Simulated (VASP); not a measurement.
A run of VASP 6.6.1 is set up as follows.

Contents of INCAR:

```
SYSTEM = Si
PREC = Accurate
ENCUT = 500
EDIFF = 1E-6
ISMEAR = 0
SIGMA = 0.15
LREAL = .FALSE.
LASPH = .TRUE.
NELM = 120
ALGO = Normal
ISIF = 2
LWAVE = .FALSE.
LCHARG = .FALSE.
GGA = CA
NBANDS = 46
GGA_COMPAT = .FALSE.
```

The input KPOINTS:

```
Automatic mesh
0
G
  7 7 4
  0 0 0
```

File POSCAR:

```
Si
1.0
   -3.2836945321      3.2836945321     -3.2836945321
   -3.2836945321     -3.2836945321      3.2836945321
    0.0000000000      9.7493695795      9.7493695795
Si
16
Direct
    0.8977581535      0.8977581535      0.5396667096
    0.3977581535      0.3977581535      0.2028557491
    0.2500000000      0.9544836931      0.6391998408
    0.7500000000      0.4544836931      0.3023888803
    0.6477581535      0.1477581535      0.5703274917
    0.1477581535      0.6477581535      0.2335165313
    0.7044836931      0.5000000000      0.4707943606
    0.2044836931      0.0000000000      0.1339834001
    0.6022418465      0.6022418465      0.0651110510
    0.1022418465      0.1022418465      0.4019220115
    0.2500000000      0.5455163069      0.6391998408
    0.7500000000      0.0455163069      0.3023888803
    0.8522418465      0.3522418465      0.0344502689
    0.3522418465      0.8522418465      0.3712612294
    0.2955163069      0.5000000000      0.4707943606
    0.7955163069      0.0000000000      0.1339834001
```

Potentials or basis: VASP PAW LDA potentials, release 64 (Si).

The run is started by

```bash
$ cat potpaw_LDA.64/Si/POTCAR > POTCAR
$ mpirun -np 1 vasp_std > vasp.out
```

Question: Predict the band gap on the k mesh.

Answer: Zero (bands 32 and 33 overlap by 0.16 eV).

Question: Estimate the largest force.

Answer: 0.985 eV/Å.

Question: Predict the pressure.

Answer: -1.6 GPa.

Forces in eV/Å, atoms in the order of the input:
```
Si  -0.056  0.019  0.242
Si   0.183  0.063 -0.027
Si  -0.691 -0.241 -0.305
Si  -0.219 -0.156 -0.059
Si   0.077  0.041 -0.144
Si   0.283 -0.413 -0.102
Si  -0.038  0.457  0.359
Si  -0.206  0.284 -0.119
Si   0.155  0.295 -0.080
Si  -0.114 -0.082 -0.143
Si   0.922  0.106 -0.329
Si   0.124  0.248  0.039
Si  -0.440  0.059  0.465
Si  -0.225  0.241  0.174
Si  -0.013 -0.277  0.292
Si   0.259 -0.645 -0.264
```

Caveat: the cell differs from its parent crystal (the distance across one plane changed); semilocal functionals underestimate gaps, and a narrow one can read as zero.

Cost: the LDA single point behind this (16 atoms in its input) took 31 min of wall time on one MPI rank of virtual AMD Turin. The host was shared with other jobs, which can slow a run.
